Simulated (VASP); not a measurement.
Wanted: the native input for a VASP 6.6.1 run.

- Task: single point
- Functional: PBE
- Potentials or basis: VASP PAW PBE potentials, release 64 (Ca_sv, Mg, As, Pd)
- Cutoff: 520 eV
- k mesh: 2 × 3 × 2
- Occupations: fermi-dirac, width 0.05 eV
- Spin: no spin polarisation
- Dipole correction: no
- Further INCAR settings: ALGO = Normal; EDIFF = 1e-07; NBANDS = 40

The structure of Ca2Mg4As4Pd (a cell with a defect) lies in POSCAR:

```
Ca2Mg4As4Pd
1.0
    6.7671690000      3.9031040000     -0.0183360000
   -2.2597760000      3.9101240000     -0.0097190000
   -0.0070780000     -0.0225230000      7.4330260000
Ca Mg As Pd
2 4 4 1
Direct
    0.9861272700      0.9712719985      0.0341537110
    0.5128335447      0.4879477841      0.0397816018
    0.1910584683      0.5200541842      0.6660044852
    0.6735617245      0.0283858603      0.6033252554
    0.3449890771      0.0467742299      0.3669265140
    0.8396922944      0.4946769479      0.3575260416
    0.1760560334      0.5538427788      0.2831749763
    0.6551764494      0.9829077420      0.2417960324
    0.3129892036      0.0276853179      0.7461456537
    0.8505361413      0.4677678979      0.7657727374
    0.0417682724      0.0572017912      0.4684548133
```

These files were run (other wordings do the same):

INCAR

```
PREC     = Accurate       # precision mode
ENCUT    = 520            # plane-wave cutoff, eV
EDIFF    = 1E-7           # SCF threshold, eV
ISMEAR   = -1             # smearing method
SIGMA    = 0.05           # smearing width, eV
LREAL    = F              # projectors in reciprocal space
LASPH    = T              # aspherical terms in the spheres
NELM     = 100            # most SCF steps
ALGO     = Normal         # electronic algorithm
ISIF     = 2              # what is computed and relaxed
LWAVE    = F              # write WAVECAR
LCHARG   = F              # write CHGCAR
GGA      = PE             # functional
NBANDS   = 40             # bands
```

KPOINTS

```
regular mesh
0
Gamma
  2 3 2
```

Potentials or basis: VASP PAW PBE potentials, release 64 (Ca_sv, Mg, As, Pd).

Run with:

```sh
$ cat potpaw_PBE.64/Ca_sv/POTCAR potpaw_PBE.64/Mg/POTCAR potpaw_PBE.64/As/POTCAR potpaw_PBE.64/Pd/POTCAR > POTCAR
$ mpirun -np 1 vasp_std > vasp.out
```

Results of the run:

```
Pressure               : -1.5 GPa
Largest force          : 1.413 eV/Å
Band gap on the k mesh : 0.13 eV
```

Caveat: the k points lie up to 0.46 Å⁻¹ apart.

It took 120 s on 1 thread of Intel(R) Xeon(R) Platinum 8259CL CPU @ 2.50GHz (Skylake/Cascade Lake), with other jobs on the host, peak memory 0.38 GiB.
